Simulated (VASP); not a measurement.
# Sn5H2 in VASP: notebook

The runs below take Sn5H2 through single point, with PBEsol.

Everything below comes from runs of VASP 6.6.1. Logs are shortened: lines on timing, memory, paths and dates and some standing lists are left out, and cuts for length are marked.

## 1. The cell of the first run

The cell holds a slab with vacuum, 14 atoms: a = 9.251 Å, b = 4.626 Å, c = 20.408 Å, α = 90.00°, β = 90.00°, γ = 90.00°.

## 2. Single point, PBEsol

Input file INCAR:

```
ALGO = Normal ; DIPOL = 0.5 0.5 0.346
EDIFF = 1E-6 ; ENCUT = 520
GGA = PS ; IDIPOL = 3
ISIF = 2 ; ISMEAR = 0
LASPH = T ; LCHARG = T
LDIPOL = T ; LELF = T
LREAL = F ; LVACPOTAV = T
LVHAR = T ; LWAVE = F
NBANDS = 85 ; NELM = 100
PREC = Accurate ; SIGMA = 0.05
```

Input file KPOINTS:

```
k-points
0
Gamma
  3 6 1
```

Input file POSCAR:

```
Sn5H2
1.0
    9.2511606991      0.0000000000      0.0000000000
    0.0000000000      4.6255803495      0.0000000000
    0.0000000000      0.0000000000     20.4076949379
Sn H
10 4
Direct
    0.5000000000      0.0000000000      0.2457963278
    0.0000000000      0.0000000000      0.2457963278
    0.7500000000      0.0000000000      0.3259322579
    0.2500000000      0.0000000000      0.3259322579
    0.7454262604      0.5000000000      0.4095622690
    0.2546525730      0.5000000000      0.4043505323
    0.0045348182      0.5000000000      0.4926512061
    0.4921682337      0.5000000000      0.4914477451
    0.1566597200      0.0000000000      0.5387483101
    0.4562947453      0.0000000000      0.5758911625
    0.5092148627      0.3035343313      0.1962100729
    0.5092148627     -0.3035343313      0.1962100729
   -0.0092148627     -0.3035343313      0.1962100729
   -0.0092148627      0.3035343313      0.1962100729
```

Potentials or basis: VASP PAW PBE potentials, release 64 (Sn_d, H).

Command:

```console
> cat potpaw_PBE.64/Sn_d/POTCAR potpaw_PBE.64/H/POTCAR > POTCAR
> mpirun -np 1 vasp_std > vasp.out
```

OUTCAR:

```text
EDIFF = 1E-6
   ENCUT = 520
   GGA = PS
   ISIF = 2
   ISMEAR = 0
   LASPH = T
   LREAL = F
   NELM = 100
   PREC = Accurate

 ion  position               nearest neighbor table
   1  0.500  0.000  0.246-  11 1.73  12 1.73   3 2.83   4 2.83
   2  0.000  0.000  0.246-  13 1.73  14 1.73   3 2.83   4 2.83
   3  0.750  0.000  0.326-   1 2.83   2 2.83   5 2.87   5 2.87
   4  0.250  0.000  0.326-   6 2.81   6 2.81   1 2.83   2 2.83
   5  0.745  0.500  0.410-   3 2.87   3 2.87   8 2.88   7 2.94
   6  0.255  0.500  0.404-   4 2.81   4 2.81   8 2.83   7 2.93   9 3.70   9 3.70
   7  0.005  0.500  0.493-   9 2.87   9 2.87   6 2.93   5 2.94
   8  0.492  0.500  0.491-   6 2.83   5 2.88  10 2.90  10 2.90
   9  0.157  0.000  0.539-   7 2.87   7 2.87  10 2.87   6 3.70   6 3.70
  10  0.456  0.000  0.576-   9 2.87   8 2.90   8 2.90
  11  0.509  0.304  0.196-   1 1.73
  12  0.509  0.696  0.196-   1 1.73
  13  0.991  0.696  0.196-   2 1.73
  14  0.991  0.304  0.196-   2 1.73

  LATTYP: Found a simple orthorhombic cell.
 ALAT       =     4.6255803495
 B/A-ratio  =     2.0000000000
 C/A-ratio  =     4.4119209690

  Lattice vectors:

 A1 = (   0.0000000000,  -4.6255803495,   0.0000000000)
 A2 = (   9.2511606991,   0.0000000000,   0.0000000000)
 A3 = (   0.0000000000,   0.0000000000,  20.4076949379)

Analysis of symmetry for initial positions (statically):
=====================================================================
 Subroutine PRICEL returns:
 Original cell was already a primitive cell.

 Routine SETGRP: Setting up the symmetry group for a
 simple orthorhombic supercell.

 Subroutine GETGRP returns: Found  2 space group operations
 (whereof  2 operations were pure point group operations)
 out of a pool of  8 trial point group operations.

The static configuration has the point symmetry C_1h.

Analysis of symmetry for dynamics (positions and initial velocities):
=====================================================================
 Subroutine PRICEL returns:
 Original cell was already a primitive cell.

 Routine SETGRP: Setting up the symmetry group for a
 simple orthorhombic supercell.

 Subroutine GETGRP returns: Found  2 space group operations
 (whereof  2 operations were pure point group operations)
 out of a pool of  8 trial point group operations.

The dynamic configuration has the point symmetry C_1h.

[... 121 lines left out ...]
   EFERMI_NEDOS =   21; number of points for ismear=-14 and -15
   IALGO  =     38    algorithm
   IMIX   =      4    mixing-type and parameters
     AMIX     =   0.40;   BMIX     =  1.00
     AMIX_MAG =   1.60;   BMIX_MAG =  1.00
  volume/ion in A,a.u.               =      62.38       420.94
  Fermi-wavevector in a.u.,A,eV,Ry     =   0.897725  1.696455 10.965084  0.805911
  Thomas-Fermi vector in A             =   2.020346
   LORBIT       =      0    0 simple, 1 ext, 2 COOP (PROOUT), +10 PAW based schemes
   GGA     = PS    functional components
   LHFCALC =     F    Hartree Fock is set to
   AEXX    =    0.0000 exact exchange contribution
   IVDW    =     0    specifies the selected vdW correction
   LEPSILON=     F    determine dielectric tensor
   LRPA    =     F    only Hartree local field effects (RPA)
 non-spin polarized calculation
 Gauss-broadening in eV      SIGMA  =   0.05
  energy-cutoff  :      520.00
  volume of cell :      873.29
 maximum number of plane-waves:     23549
 NGX is ok and might be reduce to    70

 number of electron     143.9999981 magnetization

 dipolmoment           0.000000      0.000000     -0.058672 electrons x Angstroem

 Free energy of the ion-electron system (eV)
  ---------------------------------------------------
  ext. energy  EPLUGINS =         0.00000000
  ---------------------------------------------------
  free energy    TOTEN  =       -51.92934465 eV

  energy without entropy =      -51.92934464  energy(sigma->0) =      -51.92934464

 E-fermi :  -0.5299     XC(G=0):  -4.3993

 val. band max:       -0.7139287910   @ k =   0.3333   0.0000   0.0000
 cond. band min:      -0.3504145102   @ k =   0.0000   0.0000   0.0000
 fundamental gap:      0.3635142807
 Fermi energy:        -0.5298700048

 k-point     1 :       0.0000    0.0000    0.0000
  band No.  band energies     occupation
      1     -22.2456      2.00000
      2     -22.2042      2.00000
      3     -22.1567      2.00000
      4     -22.1299      2.00000
      5     -22.0980      2.00000
      6     -21.9447      2.00000
[... 685 lines left out ...]
     83       2.9376      0.00000
     84       3.3467      0.00000
 [bands above 84 left out]

------------------------ aborting loop because EDIFF is reached ----------------------------------------

  FORCE on cell =-STRESS in cart. coord.  units (eV):
  Direction    XX          YY          ZZ          XY          YZ          ZX
  --------------------------------------------------------------------------------------
  -------------------------------------------------------------------------------------
  Total       -3.3231664     -0.2186604     -2.0123049      0.0000000      0.0000000      0.0224400
  in kB       -6.0968606     -0.4011663     -3.6918833      0.0000000      0.0000000      0.0411697
  external PRESSURE =      -3.3966367 kB  Pullay stress =       0.0000000 kB

 VOLUME and BASIS-vectors are now :
 -----------------------------------------------------------------------------
  energy-cutoff  :      520.00
  volume of cell :      873.29
      direct lattice vectors                 reciprocal lattice vectors
     9.251160699  0.000000000  0.000000000     0.108094544  0.000000000  0.000000000
     0.000000000  4.625580349  0.000000000     0.000000000  0.216189089  0.000000000
     0.000000000  0.000000000 20.407694938     0.000000000  0.000000000  0.049001124

 POSITION                                       TOTAL-FORCE (eV/Angst)
 -----------------------------------------------------------------------------------
      4.62558      0.00000      5.01614         0.001535      0.000000      0.171320
      0.00000      0.00000      5.01614        -0.052179      0.000000      0.142763
      6.93837      0.00000      6.65153         0.132954      0.000000      0.263564
      2.31279      0.00000      6.65153        -0.114365      0.000000     -0.347168
      6.89606      2.31279      8.35822         0.021512      0.000000      0.005237
      2.35583      2.31279      8.25186         0.002977      0.000000     -0.003627
      0.04195      2.31279     10.05388         0.011753      0.000000     -0.005534
      4.55313      2.31279     10.02932        -0.001811      0.000000      0.023148
      1.44928      0.00000     10.99461        -0.021747      0.000000     -0.442968
      4.22126      0.00000     11.75261         0.001513      0.000000      0.135538
      4.71083      1.40402      4.00420        -0.023697     -0.038554      0.014801
      4.71083      3.22156      4.00420        -0.023697      0.038554      0.014801
      9.16591      3.22156      4.00420         0.032626      0.034986      0.014063
      9.16591      1.40402      4.00420         0.032626     -0.034986      0.014063
 -----------------------------------------------------------------------------------
    total drift:                                0.000449      0.000000     -0.001107

  FREE ENERGIE OF THE ION-ELECTRON SYSTEM (eV)
  ---------------------------------------------------
  free  energy   TOTEN  =       -51.9293446486 eV

  energy  without entropy=      -51.9293446405  energy(sigma->0) =      -51.92934464

 vacuum level on the upper side and lower side of the slab         3.743         3.994
```

stdout:

```text
POSCAR found type information on POSCAR SnH
 POSCAR found :  2 types and      14 ions
 scaLAPACK will be used
 -----------------------------------------------------------------------------
|                                                                             |
[... 23 lines left out ...]
|     field-free region was found. Please increase the size of  your cell     |
|     in the dimension of the dipole correction to obtain accurate            |
|     workfunction values.                                                    |
|                                                                             |
 -----------------------------------------------------------------------------
```

Wall time 11 min (1 thread of AMD EPYC 9R45 (Zen 5), shared host); peak memory 0.95 GiB.

Results:

- Free energy: -51.9293 eV
- Largest force: 0.444 eV/Å
- Band gap on the k mesh: 0.36 eV (least direct gap 0.42 eV)

Forces in eV/Å, atoms in the order of the input:
```
Sn   0.002  0.000  0.171
Sn  -0.052  0.000  0.143
Sn   0.133  0.000  0.264
Sn  -0.114  0.000 -0.347
Sn   0.022  0.000  0.005
Sn   0.003  0.000 -0.004
Sn   0.012  0.000 -0.006
Sn  -0.002  0.000  0.023
Sn  -0.022  0.000 -0.443
Sn   0.002  0.000  0.136
H   -0.024 -0.039  0.015
H   -0.024  0.039  0.015
H    0.033  0.035  0.014
H    0.033 -0.035  0.014
```

Caveat: the PAW data sets were made with another functional, which shifts forces and pressure a little; spin-orbit coupling is left out, which moves the levels of the heavy elements.

(Continued in part 2 of 2.)
